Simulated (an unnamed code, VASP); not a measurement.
## Two plane-wave programs on GaN

Contents of INCAR:

```
SYSTEM = GaN
PREC = Accurate
ENCUT = 520
EDIFF = 1E-6
ISMEAR = 0
SIGMA = 0.05
LREAL = .False.
LASPH = .True.
NELM = 80
ALGO = Normal
ISIF = 2
LWAVE = .False.
LCHARG = .True.
GGA = PE
LELF = .True.
LVHAR = .True.
NBANDS = 26
```

Contents of KPOINTS:

```
regular mesh
0
Gamma
  12 12 6
  0 0 0
```

Contents of POSCAR:

```
GaN
1.0
    3.2184289164      0.0000000000      0.0000000000
   -1.6092144582      2.7872412019      0.0000000000
    0.0000000000      0.0000000000      5.2430304702
Ga N
2 2
Direct
    0.2847695141      0.5846918740      1.0292420149
    0.7400764710      0.4450823484      0.4732727737
    0.2514946358      0.6976731595      0.3963618082
    0.7236593790      0.2725526180      0.8511234032
```

Input for the unnamed code:

```yaml
crystal:
  lattice:
    - [3.2184289164, 0.0, 0.0]
    - [-1.6092144582, 2.7872412019, 0.0]
    - [0.0, 0.0, 5.2430304702]
  atoms:
    - { symbol: Ga, position: [0.2847695141, 0.584691874, 1.0292420149] }
    - { symbol: Ga, position: [0.740076471, 0.4450823484, 0.4732727737] }
    - { symbol: "N", position: [0.2514946358, 0.6976731595, 0.3963618082] }
    - { symbol: "N", position: [0.723659379, 0.272552618, 0.8511234032] }
basis:
  ecutwfc: 420
kpoints:
  mp_grid: { grid: [12, 12, 6] }
hamiltonian:
  xc: pbe
scf:
  occupations: { method: gaussian, width: 0.05 }
output:
  forces: true
  stress: true
  eigenvalues: true
```

Change from the starting cell: all atoms moved at random (sigma 0.3 Å a component).

Alike in both runs: task single point; functional PBE; k mesh 12 × 12 × 6; occupations gaussian, width 0.05 eV; no spin polarisation.

|  | VASP | unnamed code |
| --- | --- | --- |
| version | VASP 6.6.1 | unnamed code |
| potentials or method | VASP PAW PBE potentials, release 64 (Ga_d, N), cutoff 520 eV | scalar-relativistic, plane waves, PAW |
| valence electrons in the cell | 36 | 36 |

```csv
,VASP,unnamed code,unnamed code less VASP
gap on the k mesh at the Fermi level (eV),0.42,0.44,+0.013
least direct gap on the mesh (eV),0.56,0.56,+0.008
pressure (GPa),26.7,27.3,+0.53
"traceless stress, the component that is largest in VASP (GPa)",41.97,42.87,+0.898
rms of the force components (eV/Å),8.126,8.291,+0.1646
```

Atom by atom the forces differ by 0.169 eV/Å (rms over components).

How long it took:

- unnamed code: 20 s of wall time on 1 thread of an Intel Xeon 6975P-C (Granite Rapids), started by `dft run input.yaml --threads 1 --pin off --max-ram 2560MiB --backend cpu --events-out ev --progress --plain --runs-dir out`.

Each time is that of a single run on a host shared with other jobs, which can slow it. A run may also have computed things that aren't shown. The unnamed code was a development build. These times show the scale of the cost.
